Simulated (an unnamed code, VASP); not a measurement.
# One calculation of Pt, two programs

Contents of INCAR:

```
SYSTEM = Pt
ALGO = Fast
EDIFF = 1E-6
ENCUT = 520
GGA = CA
ISIF = 2
ISMEAR = 0
LASPH = .True.
LCHARG = .False.
LREAL = .False.
LWAVE = .False.
NBANDS = 11
NELM = 80
PREC = Accurate
SIGMA = 0.15
```

File KPOINTS:

```
k-points
0
Gamma
  22 22 22
  0 0 0
```

The input POSCAR:

```
Pt
1.0
    0.0000000000      2.3309303018      1.4666213459
    2.3309303018      0.0000000000      1.4666213459
    2.3309303018      2.3309303018      0.0000000000
Pt
1
Direct
    0.0000000000      0.0000000000      0.0000000000
```

Input for the unnamed code:

```yaml
crystal:
  lattice:
    - [0.0, 2.3309303018, 1.4666213459]
    - [2.3309303018, 0.0, 1.4666213459]
    - [2.3309303018, 2.3309303018, 0.0]
  atoms:
    - { symbol: Pt, position: [0.0, 0.0, 0.0] }
basis:
  ecutwfc: 420
kpoints:
  mp_grid: { grid: [22, 22, 22] }
hamiltonian:
  xc: lda
  pseudopotentials: { kind: paw, paw: { folder: soft_1 } }
scf:
  occupations: { method: gaussian, width: 0.15 }
output:
  forces: true
  stress: true
  eigenvalues: true
```

Alike in both runs: task single point; functional LDA; k mesh 22 × 22 × 22; occupations gaussian, width 0.15 eV; no spin polarisation.

|  | VASP | unnamed code |
| --- | --- | --- |
| version | VASP 6.6.1 | unnamed code |
| potentials or method | VASP PAW LDA potentials, release 64 (Pt), cutoff 520 eV | scalar-relativistic, plane waves, PAW |
| valence electrons in the cell | 10 | 18 |

VASP gave:

```
gap on the k mesh at the Fermi level (eV)                     : none
pressure (GPa)                                                : -16.4
traceless stress, the component that is largest in VASP (GPa) : -7.24
```

Task: Estimate the unnamed code's values.

Result: gap on the k mesh at the Fermi level (eV): none; pressure (GPa): -17.0; traceless stress, the component that is largest in VASP (GPa): -7.47.

LDA's correlation is that of Perdew and Zunger in VASP and of Perdew and Wang (1992) in the unnamed code. A gap of «none» marks a metal or a gap that the smearing closes. VASP's potentials hold 10 valence electrons a cell and the unnamed code's 18, so a difference there can come from the potentials and not from the codes.

Neither program's run includes spin-orbit coupling.

How long it took:

|  | unnamed code | VASP |
| --- | --- | --- |
| wall time | 5.1 s | not given |
| run on | 1 thread | 1 core |
| processor | Intel Xeon 6975P-C (Granite Rapids) | AMD EPYC 7R13 |
| launch command | `dft run input.yaml --threads 1 --pin off --max-ram 2048MiB --backend cpu --events-out ev --progress --plain --runs-dir out` | `mpirun -np 1 vasp_std > vasp.out` |

Each run was timed once on a host shared with other jobs, which can slow it. A run may also have computed things that aren't shown. The unnamed code was a development build. These times show the scale of the cost.
